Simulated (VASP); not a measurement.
A run of VASP 6.6.1:

File INCAR:

```
PREC = Accurate ; ENCUT = 520
EDIFF = 1E-6 ; ISMEAR = 0
SIGMA = 0.1 ; LREAL = False
LASPH = True ; NELM = 150
ALGO = Fast ; ISIF = 2
LWAVE = False ; LCHARG = True
ISPIN = 2 ; MAGMOM = 2.74 0 0 0
LORBIT = 11 ; LMAXMIX = 4
GGA = PS ; LELF = True
LVHAR = True ; NBANDS = 36
```

File KPOINTS:

```
regular mesh
0
Gamma
  12 12 12
```

Contents of POSCAR:

```
MnZn3
1.0
    3.8457840319      0.0000000000      0.0000000000
    0.0000000000      3.8457840319      0.0000000000
    0.0000000000      0.0000000000      3.8457840319
Mn Zn
1 3
Direct
    0.0000000000      0.0000000000      0.0000000000
    0.0000000000      0.5000000000      0.5000000000
    0.5000000000      0.0000000000      0.5000000000
    0.5000000000      0.5000000000      0.0000000000
```

Potentials or basis: VASP PAW PBE potentials, release 64 (Mn_pv, Zn).

Launch:

```bash
$ cat potpaw_PBE.64/Mn_pv/POTCAR potpaw_PBE.64/Zn/POTCAR > POTCAR
$ mpirun -np 1 vasp_std > vasp.out
```

Hardware: 1 thread of Intel(R) Xeon(R) Platinum 8488C (Sapphire Rapids), with other jobs on the host.

**Question.** How long does it take, and how much memory?

**Answer.** Wall time 3.8 min on 1 thread of Intel(R) Xeon(R) Platinum 8488C (Sapphire Rapids), with other jobs on the host, peak memory 0.36 GiB. Counts: scf iterations 15, k points 84.
